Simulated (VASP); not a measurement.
# CuI (F-43m) in VASP: a series of runs

Runs on CuI. Level: r2SCAN. Tasks: single point, relaxation of cell and atoms.

Program: VASP 6.6.1. These are calculated values, not measurements. Logs are shortened: lines on timing, memory, paths and dates and some standing lists are left out, and cuts for length are marked.

## Step 1: The cell of the first run

Symmetry: F-43m, No. 216, cubic system. The conventional cell has a = 5.724 Å, b = 5.724 Å, c = 5.724 Å, α = 90.00°, β = 90.00°, γ = 90.00°. Cu (site symmetry -43m) has 4 I at 2.48 Å within 3.3 Å. I (site symmetry -43m) has 4 Cu at 2.48 Å within 3.3 Å.

## Step 2: Single point, r2SCAN

The input, POSCAR:

```
CuI
1.0
    2.8618203352      2.8618203352      0.0000000000
   -2.8618203352      2.8618203352      0.0000000000
    0.0000000000      2.8618203352      2.8618203352
Cu I
1 1
Direct
    0.7500000000      0.2500000000      0.5000000000
    0.0000000000      0.0000000000      0.0000000000
```

The input, INCAR.step1:

```
SYSTEM = CuI
PREC = Accurate
ENCUT = 520
ISMEAR = 0
SIGMA = 0.01
LREAL = .False.
LASPH = .True.
NELM = 60
NBANDS = 16
GGA = PE
ALGO = Normal
EDIFF = 1E-4
LWAVE = .True.
LCHARG = .False.
```

The input, INCAR.step2:

```
SYSTEM = CuI
PREC = Accurate
ENCUT = 520
EDIFF = 1E-6
ISMEAR = 0
SIGMA = 0.01
LREAL = .False.
LASPH = .True.
NELM = 60
ALGO = Normal
ISIF = 2
LWAVE = .False.
LCHARG = .False.
METAGGA = R2SCAN
LMIXTAU = .True.
NBANDS = 16
ISTART = 1
```

The input, KPOINTS:

```
Automatic mesh
0
Gamma
  6 6 6
  0 0 0
```

Potentials or basis: VASP PAW PBE potentials, release 64 (Cu, I).

Run with:

```bash
$ cat potpaw_PBE.64/Cu/POTCAR potpaw_PBE.64/I/POTCAR > POTCAR
$ cp INCAR.step1 INCAR
$ mpirun -np 1 vasp_std > vasp.out
$ cp INCAR.step2 INCAR
$ mpirun -np 1 vasp_std > vasp.out
```

OUTCAR:

```text
SYSTEM = CuI
   PREC = Accurate
   ENCUT = 520
   EDIFF = 1E-6
   ISMEAR = 0
   LREAL = .False.
   LASPH = .True.
   NELM = 60
   ISIF = 2
   METAGGA = R2SCAN
   ISTART = 1

 ion  position               nearest neighbor table
   1  0.750  0.250  0.500-   2 2.48   2 2.48   2 2.48   2 2.48
   2  0.000  0.000  0.000-   1 2.48   1 2.48   1 2.48   1 2.48

  LATTYP: Found a face centered cubic cell.
 ALAT       =     5.7236406704

  Lattice vectors:

 A1 = (   0.0000000000,   2.8618203352,   2.8618203352)
 A2 = (   2.8618203352,   0.0000000000,   2.8618203352)
 A3 = (   2.8618203352,   2.8618203352,   0.0000000000)

Analysis of symmetry for initial positions (statically):
=====================================================================
 Subroutine PRICEL returns:
 Original cell was already a primitive cell.

 Routine SETGRP: Setting up the symmetry group for a
 face centered cubic supercell.

 Subroutine GETGRP returns: Found 24 space group operations
 (whereof 24 operations were pure point group operations)
 out of a pool of 48 trial point group operations.

The static configuration has the point symmetry T_d .

Analysis of symmetry for dynamics (positions and initial velocities):
=====================================================================
 Subroutine PRICEL returns:
 Original cell was already a primitive cell.

 Routine SETGRP: Setting up the symmetry group for a
 face centered cubic supercell.

 Subroutine GETGRP returns: Found 24 space group operations
 (whereof 24 operations were pure point group operations)
 out of a pool of 48 trial point group operations.

The dynamic configuration has the point symmetry T_d .

 Subroutine INISYM returns: Found 24 space group operations
 (whereof 24 operations are pure point group operations),
 and found     1 'primitive' translations

----------------------------------------------------------------------------------------

                                     Primitive cell

  volume of cell :      46.8767

  direct lattice vectors                    reciprocal lattice vectors
     2.861820335  2.861820335  0.000000000     0.174713973  0.174713973 -0.174713973
    -2.861820335  2.861820335  0.000000000    -0.174713973  0.174713973 -0.174713973
     0.000000000  2.861820335  2.861820335     0.000000000  0.000000000  0.349427945

  length of vectors
     4.047225131  4.047225131  4.047225131     0.302613478  0.302613478  0.349427945

  position of ions in fractional coordinates (direct lattice)
     0.750000000  0.250000000  0.500000000
     0.000000000  0.000000000  0.000000000

  ion indices of the primitive-cell ions
   primitive index   ion index
                 1           1
                 2           2

----------------------------------------------------------------------------------------

 KPOINTS: Automatic mesh

Automatic generation of k-mesh.
 Grid dimensions read from file:
 generate k-points for:    6    6    6

 Generating k-lattice:

  Cartesian coordinates                     Fractional coordinates (reciprocal lattice)
     0.029118995  0.029118995 -0.029118995     0.166666667  0.000000000  0.000000000
    -0.029118995  0.029118995 -0.029118995     0.000000000  0.166666667  0.000000000
     0.000000000  0.000000000  0.058237991     0.000000000  0.000000000  0.166666667

  Length of vectors
     0.050435580  0.050435580  0.058237991

  Shift w.r.t. Gamma in fractional coordinates (k-lattice)
     0.000000000  0.000000000  0.000000000

 Subroutine IBZKPT returns following result:
 ===========================================

 Found     16 irreducible k-points:

 Following reciprocal coordinates:
            Coordinates               Weight
  0.000000  0.000000  0.000000      1.000000
  0.166667  0.000000  0.000000      8.000000
  0.333333  0.000000  0.000000      8.000000
  0.500000  0.000000  0.000000      4.000000
  0.166667  0.166667  0.000000     12.000000
  0.333333  0.166667  0.000000     24.000000
[... 8 lines left out ...]
  0.500000  0.333333  0.166667     24.000000
  0.500000  0.500000  0.166667     12.000000
   k-points           NKPTS =     16   k-points in BZ     NKDIM =     16   number of bands    NBANDS=     16
   number of dos      NEDOS =    301   number of ions     NIONS =      2
   total plane-waves  NPLWV =  27000
   dimension x,y,z NGX =    30 NGY =   30 NGZ =   30
   dimension x,y,z NGXF=    60 NGYF=   60 NGZF=   60
   ions per type =               1   1
   NGX,Y,Z   is equivalent  to a cutoff of  12.32, 12.32, 12.32 a.u.
   NGXF,Y,Z  is equivalent  to a cutoff of  24.65, 24.65, 24.65 a.u.
 SYSTEM =  CuI
   PREC   = accura    normal or accurate (medium, high low for compatibility)
   ISTART =      1    job   : 0-new  1-cont  2-samecut
   ICHARG =      0    charge: 1-file 2-atom 10-const
   ISPIN  =      1    spin polarized calculation?
   LNONCOLLINEAR =      F non collinear calculations
   LSORBIT =      F    spin-orbit coupling
[... 123 lines left out ...]
      4       1.7068      2.00000
      5       3.5975      2.00000
      6       3.6387      2.00000
[... 8 lines left out ...]
     15      17.0491      0.00000
     16      18.5378      0.00000

 k-point     7 :       0.5000    0.1667    0.0000
  band No.  band energies     occupation
      1      -8.3145      2.00000
      2      -0.4087      2.00000
      3       1.3083      2.00000
      4       1.6645      2.00000
      5       3.5804      2.00000
      6       3.6790      2.00000
[... 8 lines left out ...]
     15      18.2765      0.00000
     16      18.2921      0.00000

 k-point     8 :      -0.3333    0.1667    0.0000
  band No.  band energies     occupation
      1      -8.6533      2.00000
      2       0.2675      2.00000
      3       1.5306      2.00000
      4       1.6191      2.00000
      5       3.5342      2.00000
      6       3.6866      2.00000
[... 8 lines left out ...]
     15      17.2827      0.00000
     16      17.6301      0.00000

 k-point     9 :      -0.1667    0.1667    0.0000
  band No.  band energies     occupation
      1      -9.0165      2.00000
      2       1.0483      2.00000
      3       1.6043      2.00000
      4       1.6044      2.00000
      5       3.5588      2.00000
      6       3.6653      2.00000
[... 8 lines left out ...]
     15      16.9451      0.00000
     16      17.4172      0.00000

 k-point    10 :       0.3333    0.3333    0.0000
  band No.  band energies     occupation
      1      -8.1508      2.00000
      2      -0.0062      2.00000
      3       0.5055      2.00000
      4       1.6790      2.00000
      5       3.4522      2.00000
      6       3.6264      2.00000
[... 8 lines left out ...]
     15      16.3421      0.00000
     16      20.8981      0.00000

 k-point    11 :       0.5000    0.3333    0.0000
  band No.  band energies     occupation
      1      -8.1597      2.00000
      2      -0.3436      2.00000
      3       1.2010      2.00000
      4       1.6217      2.00000
      5       3.4973      2.00000
      6       3.7101      2.00000
[... 8 lines left out ...]
     15      18.5668      0.00000
     16      20.2971      0.00000

 k-point    12 :      -0.3333    0.3333    0.0000
  band No.  band energies     occupation
      1      -8.4237      2.00000
      2      -0.0594      2.00000
      3       1.5942      2.00000
      4       1.5943      2.00000
      5       3.4537      2.00000
      6       3.7240      2.00000
[... 8 lines left out ...]
     15      17.7926      0.00000
     16      21.1345      0.00000

 k-point    13 :       0.5000    0.5000    0.0000
  band No.  band energies     occupation
      1      -8.0732      2.00000
      2      -0.6226      2.00000
      3       1.5993      2.00000
      4       1.5994      2.00000
      5       3.5574      2.00000
      6       3.7534      2.00000
[... 8 lines left out ...]
     15      18.5293      0.00000
     16      19.6106      0.00000

 k-point    14 :       0.3333    0.3333    0.1667
  band No.  band energies     occupation
      1      -8.3295      2.00000
      2      -0.0520      2.00000
      3       1.0900      2.00000
      4       1.6333      2.00000
      5       3.5421      2.00000
      6       3.6540      2.00000
[... 8 lines left out ...]
     15      18.5380      0.00000
     16      19.8027      0.00000

 k-point    15 :       0.5000    0.3333    0.1667
  band No.  band energies     occupation
      1      -8.1507      2.00000
      2      -0.1127      2.00000
      3       0.7092      2.00000
      4       1.5984      2.00000
      5       3.4875      2.00000
      6       3.6288      2.00000
[... 8 lines left out ...]
     15      18.7678      0.00000
     16      19.4978      0.00000

 k-point    16 :       0.5000    0.5000    0.1667
  band No.  band energies     occupation
      1      -8.0677      2.00000
      2      -0.2411      2.00000
      3       0.9029      2.00000
      4       1.5066      2.00000
      5       3.5163      2.00000
      6       3.5731      2.00000
[... 8 lines left out ...]
     15      19.1360      0.00000
     16      19.9086      0.00000

------------------------ aborting loop because EDIFF is reached ----------------------------------------

  FORCE on cell =-STRESS in cart. coord.  units (eV):
  Direction    XX          YY          ZZ          XY          YZ          ZX
  --------------------------------------------------------------------------------------
  -------------------------------------------------------------------------------------
  Total        2.8868248      2.8868248      2.8868248     -0.0000000      0.0000000     -0.0000000
  in kB       98.6674528     98.6674528     98.6674528     -0.0000000      0.0000000     -0.0000000
  external PRESSURE =      98.6674528 kB  Pullay stress =       0.0000000 kB

 VOLUME and BASIS-vectors are now :
 -----------------------------------------------------------------------------
  energy-cutoff  :      520.00
  volume of cell :       46.88
      direct lattice vectors                 reciprocal lattice vectors
     2.861820335  2.861820335  0.000000000     0.174713973  0.174713973 -0.174713973
    -2.861820335  2.861820335  0.000000000    -0.174713973  0.174713973 -0.174713973
     0.000000000  2.861820335  2.861820335     0.000000000  0.000000000  0.349427945

 POSITION                                       TOTAL-FORCE (eV/Angst)
 -----------------------------------------------------------------------------------
      1.43091      4.29273      1.43091         0.000000     -0.000000      0.000000
      0.00000      0.00000      0.00000        -0.000000      0.000000     -0.000000
 -----------------------------------------------------------------------------------
    total drift:                                0.000027      0.000000      0.000000

  FREE ENERGIE OF THE ION-ELECTRON SYSTEM (eV)
  ---------------------------------------------------
  free  energy   TOTEN  =       -35.5870257630 eV

  energy  without entropy=      -35.5870257630  energy(sigma->0) =      -35.58702576
```

It took 62 s on 1 thread of Intel Xeon 8481C, shared host; peak memory 0.18 GiB.

Results:

```yaml
Free_energy: -35.5870 eV
Pressure: 9.9 GPa
Band_gap_on_the_k_mesh: 2.19 eV
```

Levels at points of the mesh, in eV from the valence-band top:
```
           k point  band 6  band 7  band 8  band 9  band 10  band 11  band 12  band 13
(0.00, 0.00, 0.00)   -2.70    0.00    0.00    0.00     2.19     4.99     4.99     4.99
(0.50, 0.00, 0.00)   -2.66   -2.60   -1.04   -1.04     2.69     5.58     5.58     7.90
(0.50, 0.50, 0.00)   -2.58   -2.57   -2.23   -2.23     2.57     3.00    11.24    11.35
```

Caveat: the cell stands under pressure; the PAW data sets were made with another functional, which shifts forces and pressure a little; spin-orbit coupling is left out, which moves the levels of the heavy elements.

## Step 3: Single point, r2SCAN

This run uses another cell than the first one, of 22.31 Å³/atom.

The input, POSCAR:

```
CuI
1.0
    2.8150653620      2.8150653620      0.0000000000
   -2.8150653620      2.8150653620      0.0000000000
    0.0000000000      2.8150653620      2.8150653620
Cu I
1 1
Direct
    0.7500000000      0.2500000000      0.5000000000
    0.0000000000      0.0000000000      0.0000000000
```

The input, INCAR.step1:

```
SYSTEM = CuI
PREC     = Accurate       ! precision mode
ENCUT    = 520            ! plane-wave cutoff, eV
ISMEAR   = 0              ! smearing method
SIGMA    = 0.01           ! smearing width, eV
LREAL    = .FALSE.        ! projectors in reciprocal space
LASPH    = .TRUE.         ! aspherical terms in the spheres
NELM     = 100            ! most SCF steps
NBANDS   = 16             ! bands
GGA      = PE             ! functional
ALGO     = Normal         ! electronic algorithm
EDIFF    = 1E-4           ! SCF threshold, eV
LWAVE    = .TRUE.         ! write WAVECAR
LCHARG   = .FALSE.        ! write CHGCAR
```

The input, INCAR.step2:

```
SYSTEM = CuI
PREC     = Accurate       ! precision mode
ENCUT    = 520            ! plane-wave cutoff, eV
EDIFF    = 1E-7           ! SCF threshold, eV
ISMEAR   = 0              ! smearing method
SIGMA    = 0.01           ! smearing width, eV
LREAL    = .FALSE.        ! projectors in reciprocal space
LASPH    = .TRUE.         ! aspherical terms in the spheres
NELM     = 100            ! most SCF steps
ALGO     = Normal         ! electronic algorithm
ISIF     = 2              ! what is computed and relaxed
LWAVE    = .FALSE.        ! write WAVECAR
LCHARG   = .TRUE.         ! write CHGCAR
METAGGA  = R2SCAN         ! meta-GGA
LMIXTAU  = .TRUE.       
LELF     = .TRUE.         ! ELF
LVHAR    = .TRUE.       
NBANDS   = 16             ! bands
ISTART   = 1
```

The input, KPOINTS:

```
regular mesh
0
G
  6 6 6
  0 0 0
```

Potentials or basis: VASP PAW PBE potentials, release 64 (Cu, I).

Run with:

```bash
$ cat potpaw_PBE.64/Cu/POTCAR potpaw_PBE.64/I/POTCAR > POTCAR
$ cp INCAR.step1 INCAR
$ mpirun -np 1 vasp_std > vasp.out
$ cp INCAR.step2 INCAR
$ mpirun -np 1 vasp_std > vasp.out
```

Run time: 43 s. Hardware: 1 thread of Intel Xeon 8481C, shared host; peak memory 0.18 GiB.

The run converged. Its results:

```yaml
Free_energy: -35.4133 eV
Pressure: 14.8 GPa
Band_gap_on_the_k_mesh: 2.38 eV
```

Levels at points of the mesh, in eV from the valence-band top:
| k point | band 7 | band 8 | band 9 | band 10 | band 11 | band 12 |
| --- | --- | --- | --- | --- | --- | --- |
| (0.00, 0.00, 0.00) | 0.00 | 0.00 | 0.00 | 2.38 | 4.90 | 4.90 |
| (0.50, 0.00, 0.00) | -2.90 | -1.16 | -1.16 | 2.73 | 5.51 | 5.51 |
| (0.50, 0.50, 0.00) | -2.86 | -2.48 | -2.48 | 2.45 | 2.91 | 11.63 |

Caveat: the cell stands under pressure; the PAW data sets were made with another functional, which shifts forces and pressure a little; spin-orbit coupling is left out, which moves the levels of the heavy elements. A k mesh can miss the band edges.

## Step 4: Relaxation of cell and atoms, r2SCAN, target pressure 4 GPa, at which the enthalpy is minimised

This run uses another cell than the first one, of 27.32 Å³/atom.

The input, POSCAR:

```
CuI
1.0
    3.0116971668      3.0116971668      0.0000000000
   -3.0116971668      3.0116971668      0.0000000000
    0.0000000000      3.0116971668      3.0116971668
Cu I
1 1
Direct
    0.7500000000      0.2500000000      0.5000000000
    0.0000000000      0.0000000000      0.0000000000
```

The input, INCAR.step1:

```
SYSTEM = CuI
  PREC = Accurate
  ENCUT = 600
  ISMEAR = 0
  SIGMA = 0.01
  LREAL = .False.
  LASPH = .True.
  NELM = 80
  GGA = PE
  ALGO = Normal
  EDIFF = 1E-4
  LWAVE = .True.
  LCHARG = .False.
```

The input, INCAR.step2:

```
SYSTEM = CuI
  PREC = Accurate
  ENCUT = 600
  EDIFF = 1E-6
  ISMEAR = 0
  SIGMA = 0.01
  LREAL = .False.
  LASPH = .True.
  NELM = 80
  ALGO = Normal
  ISIF = 3
  LWAVE = .False.
  LCHARG = .False.
  METAGGA = R2SCAN
  LMIXTAU = .True.
  IBRION = 2
  NSW = 100
  EDIFFG = -0.002
  PSTRESS = 40.0
  ISTART = 1
```

The input, KPOINTS:

```
Automatic mesh
0
Gamma
  6 6 6
  0 0 0
```

Run with:

```bash
$ cat potpaw_PBE.64/Cu/POTCAR potpaw_PBE.64/I/POTCAR > POTCAR
$ cp INCAR.step1 INCAR
$ mpirun -np 1 vasp_std > vasp.out
$ cp INCAR.step2 INCAR
$ mpirun -np 1 vasp_std > vasp.out
```

Run time: 1.9 min. Hardware: 1 thread of Intel Xeon 8481C, shared host; peak memory 0.23 GiB.

Results (log left out):

```
Free energy                                                : -35.7494 eV
Relaxed volume                                             : 25.32 Å³/atom
Relaxed cell                                               : a = 4.153 Å, b = 4.153 Å, c = 4.153 Å, α = 60.00°, β = 60.00°, γ = 90.00°
Space group after relaxing (to 0.1 Å)                      : F-43m (No. 216)
Energy change on relaxing (the run minimises the enthalpy) : +22.9 meV/atom
Ionic steps                                                : 3
Pressure after relaxing                                    : 4.0 GPa
Band gap on the k mesh                                     : 1.92 eV
```

Step by step:
| step | energy change (eV) | largest force (eV/Å) | pressure (GPa) | volume (Å³) |
| --- | --- | --- | --- | --- |
| 1 | 0.0000 | 0.0000 | -0.06 | 54.63 |
| 2 | 0.0853 | 0.0000 | 5.73 | 49.34 |
| 3 | 0.0457 | 0.0000 | 4.01 | 50.65 |

Final structure:
```xyz
2
Lattice="2.9366 2.9366 0.0000 -2.9366 2.9366 0.0000 0.0000 2.9366 2.9366" Properties=species:S:1:pos:R:3 pbc="T T T"
Cu    1.4683    4.4049    1.4683
I     0.0000    2.9366    2.9366
```

Levels at points of the mesh, in eV from the valence-band top:
```
           k point  band 5  band 6  band 7  band 8  band 9  band 10  band 11  band 12  band 13
(0.00, 0.00, 0.00)   -2.27   -2.27    0.00    0.00    0.00     1.92     5.12     5.12     5.12
(0.50, 0.00, 0.00)   -2.24   -2.24   -2.20   -0.88   -0.88     2.63     5.66     5.66     7.86
(0.50, 0.50, 0.00)   -2.33   -2.18   -2.17   -1.87   -1.87     2.75     3.10    10.56    10.92
```

Caveat: the cell is relaxed towards a set pressure, so the run minimises the enthalpy, not the energy; the PAW data sets were made with another functional, which shifts forces and pressure a little; spin-orbit coupling is left out, which moves the levels of the heavy elements.

## Step 5: Summary

| task | cell | cutoff (eV) | gap on the mesh (eV) | pressure (GPa) |
| --- | --- | --- | --- | --- |
| single point | a = 4.047 Å, angles 60.0, 60.0, 90.0°, 2 atoms | 520 | 2.19 | 9.9 |
| single point | a = 3.981 Å, angles 60.0, 60.0, 90.0°, 2 atoms | 520 | 2.38 | 14.8 |
| relaxation of cell and atoms | relaxed to 4 GPa from a = 4.259 Å, angles 60.0, 60.0, 90.0°, 2 atoms | 600 | 1.92 | 4.0 |

Alike in all rows: level r2SCAN; potentials or basis VASP PAW PBE potentials, release 64 (Cu, I); no spin polarisation; k mesh 6 × 6 × 6; smearing gaussian 0.01 eV.

Caveats: the PAW data sets were made with another functional, which shifts forces and pressure a little; spin-orbit coupling is left out, which moves the levels of the heavy elements; the cell stands under pressure (at least some runs); the cell is relaxed towards a set pressure, so the run minimises the enthalpy, not the energy (at least some runs).

Absolute energies hang on the potentials; compare differences alone.
